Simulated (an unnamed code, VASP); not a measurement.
**LaRe in VASP and in the unnamed code**

```xyz
2
Lattice="3.5999 -0.0277 0.0207 -0.0277 3.5621 0.0002 0.0207 0.0002 3.5987" Properties=species:S:1:pos:R:3 pbc="T T T"
La   -0.0096   -0.0809    0.0010
Re    1.8060    1.8482    1.8088
```

Change from the starting cell: atoms moved at random and the cell strained at random.

Alike in both runs: task single point; functional r2SCAN; k mesh 10 × 10 × 10; occupations gaussian, width 0.05 eV; no spin polarisation.

|  | VASP | unnamed code |
| --- | --- | --- |
| version | VASP 6.6.1 | unnamed code |
| potentials or method | VASP PAW PBE potentials, release 64 (La, Re) | scalar-relativistic, plane waves, PAW |
| plane-wave cutoff (eV) | 520 | 500 |
| valence electrons in the cell | 18 | 26 |

|  | VASP | unnamed code | unnamed code less VASP |
| --- | --- | --- | --- |
| gap on the k mesh at the Fermi level (eV) | none | none | - |
| pressure (GPa) | -0.9 | -0.7 | +0.16 |
| traceless stress, the component that is largest in VASP (GPa) | 0.22 | 0.22 | -0.007 |
| rms of the force components (eV/Å) | 0.339 | 0.334 | -0.0054 |

VASP's potentials were made for PBE, not for r2SCAN. Atom by atom the forces differ by 0.006 eV/Å (rms over components). A gap of «none» marks a metal or a gap that the smearing closes. The functional is the same, so the differences come from potentials, cutoffs and numerics. VASP's potentials hold 18 valence electrons a cell and the unnamed code's 26, so a difference there can come from the potentials and not from the codes.

Spin-orbit coupling is off throughout.

Run times:

|  | VASP | unnamed code |
| --- | --- | --- |
| wall time | not given | 50 s |
| run on | 1 core | 2 threads |
| processor | Intel Xeon 6975P-C (Granite Rapids) | Arm Neoverse V2 |
| launch command | `mpirun -np 1 vasp_std > vasp.out` | `dft run input.yaml --threads 2 --pin off --max-ram 2662MiB --backend cpu --events-out ev --progress --plain --runs-dir out` |

Each time is that of a single run on a host shared with other jobs, which can slow it. A run may also have computed things that aren't shown. The unnamed code was a development build. These times show the scale of the cost.
